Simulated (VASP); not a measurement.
# Hf4Si (I4/m) in VASP: relaxation of cell and atoms with PBE

Aim: the relaxation of cell and atoms of Hf4Si with PBE.

All numbers are computed with VASP 6.6.1; they aren't measurements. Logs are shortened: lines on timing, memory, paths and dates and some standing lists are left out, and cuts for length are marked.

### 1 The cell of the first run

Symmetry: I4/m, No. 87, tetragonal system. The conventional cell has a = 6.790 Å, b = 6.790 Å, c = 4.230 Å, α = 90.00°, β = 90.00°, γ = 90.00°. Within 4.0 Å of Hf (site symmetry m) lie 9 Hf at 3.01 to 3.04 Å and 3 Si at 3.01 to 3.04 Å. Si (site symmetry 4/m) has 12 Hf at 3.01 to 3.04 Å within 4.0 Å.

### 2 Relaxation of cell and atoms, PBE

INCAR reads:

```
SYSTEM = Hf4Si
  PREC = Accurate
  ENCUT = 600
  EDIFF = 1E-6
  ISMEAR = 0
  SIGMA = 0.2
  LREAL = .FALSE.
  LASPH = .TRUE.
  NELM = 60
  ALGO = Fast
  ISIF = 3
  LWAVE = .FALSE.
  LCHARG = .FALSE.
  GGA = PE
  IBRION = 2
  NSW = 36
  EDIFFG = -0.08
```

KPOINTS reads:

```
Automatic mesh
0
G
  5 5 5
  0 0 0
```

POSCAR reads:

```
Hf4Si
1.0
   -3.3950000000      3.3950000000      2.1150000000
    3.3950000000     -3.3950000000      2.1150000000
    3.3950000000      3.3950000000     -2.1150000000
Hf Si
4 1
Direct
    0.2000000000      0.4000000000      0.6000000000
    0.4000000000      0.8000000000      0.2000000000
    0.6000000000      0.2000000000      0.8000000000
    0.8000000000      0.6000000000      0.4000000000
    0.0000000000      0.0000000000      0.0000000000
```

Potentials or basis: VASP PAW PBE potentials, release 64 (Hf_pv, Si).

Run with:

```bash
$ cat potpaw_PBE.64/Hf_pv/POTCAR potpaw_PBE.64/Si/POTCAR > POTCAR
$ mpirun -np 1 vasp_std > vasp.out
```

OUTCAR:

```text
SYSTEM = Hf4Si
   PREC = Accurate
   ENCUT = 600
   EDIFF = 1E-6
   ISMEAR = 0
   LREAL = .FALSE.
   LASPH = .TRUE.
   NELM = 60
   ISIF = 3
   GGA = PE
   IBRION = 2
   NSW = 36
   EDIFFG = -0.08

 ion  position               nearest neighbor table
   1  0.200  0.400  0.600-   4 3.01   4 3.01   2 3.01   5 3.01   5 3.01   3 3.01   2 3.01   3 3.01
                             3 3.04   5 3.04   2 3.04   4 3.04
   2  0.400  0.800  0.200-   1 3.01   5 3.01   4 3.01   3 3.01   5 3.01   1 3.01   4 3.01   3 3.01
                             4 3.04   3 3.04   1 3.04   5 3.04
   3  0.600  0.200  0.800-   5 3.01   4 3.01   1 3.01   2 3.01   5 3.01   4 3.01   1 3.01   2 3.01
                             1 3.04   2 3.04   4 3.04   5 3.04
   4  0.800  0.600  0.400-   1 3.01   1 3.01   5 3.01   3 3.01   5 3.01   2 3.01   3 3.01   2 3.01
                             2 3.04   5 3.04   3 3.04   1 3.04
   5  0.000  0.000  0.000-   4 3.01   2 3.01   1 3.01   4 3.01   3 3.01   1 3.01   2 3.01   3 3.01
                             4 3.04   1 3.04   3 3.04   2 3.04

  LATTYP: Found a body centered tetragonal cell.
 ALAT       =     6.7900000000
 C/A-ratio  =     0.6229749632

  Lattice vectors:

 A1 = (  -3.3950000000,   3.3950000000,   2.1150000000)
 A2 = (   3.3950000000,  -3.3950000000,   2.1150000000)
 A3 = (   3.3950000000,   3.3950000000,  -2.1150000000)

Analysis of symmetry for initial positions (statically):
=====================================================================
 Subroutine PRICEL returns:
 Original cell was already a primitive cell.

 Routine SETGRP: Setting up the symmetry group for a
 body centered tetragonal supercell.

 Subroutine GETGRP returns: Found  8 space group operations
 (whereof  8 operations were pure point group operations)
 out of a pool of 16 trial point group operations.

The static configuration has the point symmetry C_4h.

Analysis of symmetry for dynamics (positions and initial velocities):
=====================================================================
 Subroutine PRICEL returns:
 Original cell was already a primitive cell.

 Routine SETGRP: Setting up the symmetry group for a
 body centered tetragonal supercell.

 Subroutine GETGRP returns: Found  8 space group operations
 (whereof  8 operations were pure point group operations)
 out of a pool of 16 trial point group operations.

The dynamic configuration has the point symmetry C_4h.

 Subroutine INISYM returns: Found  8 space group operations
 (whereof  8 operations are pure point group operations),
 and found     1 'primitive' translations

----------------------------------------------------------------------------------------

                                     Primitive cell

  volume of cell :      97.5102

  direct lattice vectors                    reciprocal lattice vectors
    -3.395000000  3.395000000  2.115000000     0.000000000  0.147275405  0.236406619
     3.395000000 -3.395000000  2.115000000     0.147275405  0.000000000  0.236406619
     3.395000000  3.395000000 -2.115000000     0.147275405  0.147275405  0.000000000

  length of vectors
     5.246453564  5.246453564  5.246453564     0.278528517  0.278528517  0.208278875

  position of ions in fractional coordinates (direct lattice)
     0.200000000  0.400000000  0.600000000
     0.400000000  0.800000000  0.200000000
     0.600000000  0.200000000  0.800000000
     0.800000000  0.600000000  0.400000000
     0.000000000  0.000000000  0.000000000

  ion indices of the primitive-cell ions
   primitive index   ion index
                 1           1
                 2           2
                 3           3
                 4           4
                 5           5

----------------------------------------------------------------------------------------

 KPOINTS: Automatic mesh

Automatic generation of k-mesh.
 Grid dimensions read from file:
 generate k-points for:    5    5    5

 Generating k-lattice:

  Cartesian coordinates                     Fractional coordinates (reciprocal lattice)
     0.000000000  0.029455081  0.047281324     0.200000000  0.000000000  0.000000000
     0.029455081  0.000000000  0.047281324     0.000000000  0.200000000  0.000000000
     0.029455081  0.029455081  0.000000000     0.000000000  0.000000000  0.200000000

  Length of vectors
     0.055705703  0.055705703  0.041655775

  Shift w.r.t. Gamma in fractional coordinates (k-lattice)
     0.000000000  0.000000000  0.000000000

 Subroutine IBZKPT returns following result:
 ===========================================

 Found     21 irreducible k-points:

 Following reciprocal coordinates:
            Coordinates               Weight
  0.000000  0.000000  0.000000      1.000000
  0.200000  0.000000 -0.000000      8.000000
  0.400000  0.000000  0.000000      8.000000
  0.200000  0.200000 -0.000000      8.000000
  0.400000  0.200000  0.000000      8.000000
 -0.200000 -0.400000  0.000000      8.000000
[... 13 lines left out ...]
 -0.400000  0.400000  0.400000      4.000000
 -0.400000 -0.400000  0.400000      2.000000
   k-points           NKPTS =     21   k-points in BZ     NKDIM =     21   number of bands    NBANDS=     26
   number of dos      NEDOS =    301   number of ions     NIONS =      5
   total plane-waves  NPLWV =  74088
   dimension x,y,z NGX =    42 NGY =   42 NGZ =   42
   dimension x,y,z NGXF=    84 NGYF=   84 NGZF=   84
   ions per type =               4   1
   NGX,Y,Z   is equivalent  to a cutoff of  13.31, 13.31, 13.31 a.u.
   NGXF,Y,Z  is equivalent  to a cutoff of  26.62, 26.62, 26.62 a.u.
 SYSTEM =  Hf4Si
   PREC   = accura    normal or accurate (medium, high low for compatibility)
   ISTART =      0    job   : 0-new  1-cont  2-samecut
   ICHARG =      2    charge: 1-file 2-atom 10-const
   ISPIN  =      1    spin polarized calculation?
   LNONCOLLINEAR =      F non collinear calculations
   LSORBIT =      F    spin-orbit coupling
   LASPH  =      T    aspherical Exc in radial PAW
   ENCUT  =  600.0 eV  44.10 Ry    6.64 a.u.  10.48 10.48 10.48*2*pi/ulx,y,z
   NELM   =     60;   NELMIN=  2; NELMDL= -5     # of ELM steps
   EDIFF  = 0.1E-05   stopping-criterion for ELM
   LREAL  =      F    real-space projection
   EDIFFG = -.8E-01   stopping-criterion for IOM
   NSW    =     36    number of steps for IOM
   IBRION =      2    ionic relax: 0-MD 1-quasi-New 2-CG
   NFREE  =      1    steps in history (QN), initial steepest desc. (CG)
   ISIF   =      3    stress and relaxation
   ISYM   =      2    0-nonsym 1-usesym 2-fastsym
   POTIM  = 0.5000    time-step for ionic-motion
   TEBEG  =    0.0;   TEEND  =   0.0 temperature during run
   PSTRESS=    0.0 pullay stress
   NELECT =      44.0000    total number of electrons
   NUPDOWN=      -1.0000    fix difference up-down
   EMIN   =  10.00;   EMAX   =-10.00  energy-range for DOS
   EFERMI =   0.00;   METHOD = LEGACY
   ISMEAR =     0;   SIGMA  =   0.20  broadening in eV -4-tet -1-fermi 0-gaus
   EFERMI_NEDOS =   21; number of points for ismear=-14 and -15
   IALGO  =     68    algorithm
   IMIX   =      4    mixing-type and parameters
     AMIX     =   0.40;   BMIX     =  1.00
     AMIX_MAG =   1.60;   BMIX_MAG =  1.00
  volume/ion in A,a.u.               =      19.50       131.61
  Fermi-wavevector in a.u.,A,eV,Ry     =   1.255671  2.372873 21.452426  1.576709
  Thomas-Fermi vector in A             =   2.389416
   LORBIT       =      0    0 simple, 1 ext, 2 COOP (PROOUT), +10 PAW based schemes
   GGA     = PE    functional components
   LHFCALC =     F    Hartree Fock is set to
   AEXX    =    0.0000 exact exchange contribution
   IVDW    =     0    specifies the selected vdW correction
   LEPSILON=     F    determine dielectric tensor
   LRPA    =     F    only Hartree local field effects (RPA)
 conjugate gradient relaxation of ions
 non-spin polarized calculation
 RMM-DIIS sequential band-by-band and
 Gauss-broadening in eV      SIGMA  =   0.20
  energy-cutoff  :      600.00
  volume of cell :       97.51
 maximum number of plane-waves:      3275
 NGX is ok and might be reduce to    42

--------------------------------------- Ionic step        1  -------------------------------------------

 number of electron      44.0000000 magnetization

 Free energy of the ion-electron system (eV)
  ---------------------------------------------------
  ext. energy  EPLUGINS =         0.00000000
  ---------------------------------------------------
  free energy    TOTEN  =       -45.74594901 eV

  energy without entropy =      -45.62118016  energy(sigma->0) =      -45.68356458

------------------------ aborting loop because EDIFF is reached ----------------------------------------

  FORCE on cell =-STRESS in cart. coord.  units (eV):
  Direction    XX          YY          ZZ          XY          YZ          ZX
  --------------------------------------------------------------------------------------
  -------------------------------------------------------------------------------------
  Total        4.2422945      4.2422945      1.1633911     -0.0000001      0.0000000      0.0000000
  in kB       69.7046060     69.7046060     19.1155330     -0.0000012      0.0000000      0.0000000
  external PRESSURE =      52.8415817 kB  Pullay stress =       0.0000000 kB
[... 141 lines left out ...]
  energy  without entropy=      -45.8432077603  energy(sigma->0) =      -45.90490328

--------------------------------------- Ionic step        5  -------------------------------------------

 number of electron      43.9999999 magnetization

 Free energy of the ion-electron system (eV)
  ---------------------------------------------------
  ext. energy  EPLUGINS =         0.00000000
  ---------------------------------------------------
  free energy    TOTEN  =       -45.96725532 eV

  energy without entropy =      -45.84464578  energy(sigma->0) =      -45.90595055

 E-fermi :   5.6431     XC(G=0): -11.3768

 val. band max:        5.6128278680   @ k =   0.2000   0.0000  -0.0000
 cond. band min:       5.6465763745   @ k =   0.0000   0.0000   0.0000
 fundamental gap:      0.0337485065
 Fermi energy:         5.6430802633

 k-point     1 :       0.0000    0.0000    0.0000
  band No.  band energies     occupation
      1     -25.0089      2.00000
      2     -24.9952      2.00000
      3     -24.8767      2.00000
      4     -24.8767      2.00000
      5     -24.8476      2.00000
      6     -24.8476      2.00000
[... 630 lines left out ...]
  FREE ENERGIE OF THE ION-ELECTRON SYSTEM (eV)
  ---------------------------------------------------
  free  energy   TOTEN  =       -45.9672553249 eV

  energy  without entropy=      -45.8446457786  energy(sigma->0) =      -45.90595055

 reached required accuracy - stopping structural energy minimisation
```

Run time: 12 min. Hardware: 1 thread of Intel Xeon 8259CL, shared host; peak memory 0.3 GiB.

Results:

| Item | Value |
| --- | --- |
| Free energy | -45.9673 eV |
| Relaxed volume | 20.27 Å³/atom |
| Relaxed cell | a = 5.357 Å, b = 5.357 Å, c = 5.357 Å, α = 98.66°, β = 98.66°, γ = 134.32° |
| Space group after relaxing (to 0.1 Å) | I4/m (No. 87) |
| Energy gained by relaxing | 44.3 meV/atom |
| Ionic steps | 5 |
| Pressure after relaxing | 0.0 GPa |
| Largest force after relaxing | 0.066 eV/Å |
| Band gap on the k mesh | zero (bands 22 and 23 overlap by 0.31 eV) |

Forces in eV/Å, atoms in the order of the input:
```
Hf   0.027 -0.060  0.000
Hf   0.060  0.027  0.000
Hf  -0.060 -0.027  0.000
Hf  -0.027  0.060  0.000
Si   0.000  0.000  0.000
```

Step by step:
```
step  energy change (eV)  largest force (eV/Å)  pressure (GPa)  volume (Å³)
   1              0.0000                0.9713            5.28        97.51
   2             -0.1149                0.1801           -5.34       106.84
   3             -0.1675                0.4055           -1.94       103.35
   4             -0.2206                0.0535           -0.31       101.63
   5             -0.2213                0.0660            0.04       101.37
```

Final structure:
```cif
data_structure
_symmetry_space_group_name_H-M 'P 1'
_symmetry_Int_Tables_number 1
_cell_length_a 5.3573
_cell_length_b 5.3573
_cell_length_c 5.3573
_cell_angle_alpha 98.664
_cell_angle_beta 98.664
_cell_angle_gamma 134.323
_cell_volume 101.37
loop_
_atom_site_label
_atom_site_type_symbol
_atom_site_fract_x
_atom_site_fract_y
_atom_site_fract_z
_atom_site_occupancy
Hf1 Hf 0.20335 0.39189 0.59524 1
Hf2 Hf 0.39189 0.79665 0.18853 1
Hf3 Hf 0.60811 0.20335 0.81147 1
Hf4 Hf 0.79665 0.60811 0.40476 1
Si1 Si 0.00000 0.00000 0.00000 1
```

Levels at points of the mesh, in eV from the Fermi level:
```
           k point  band 20  band 21  band 22  band 23  band 24  band 25
(0.00, 0.00, 0.00)    -1.24    -0.61     0.00     0.00     0.25     0.74
```

Caveat: spin-orbit coupling is left out, which moves the levels of the heavy elements; the relaxation stopped at a loose force limit of 0.08 eV/Å, so its end isn't a converged minimum.

The gap in the log of VASP goes by the Fermi energy; the results here count the filled bands.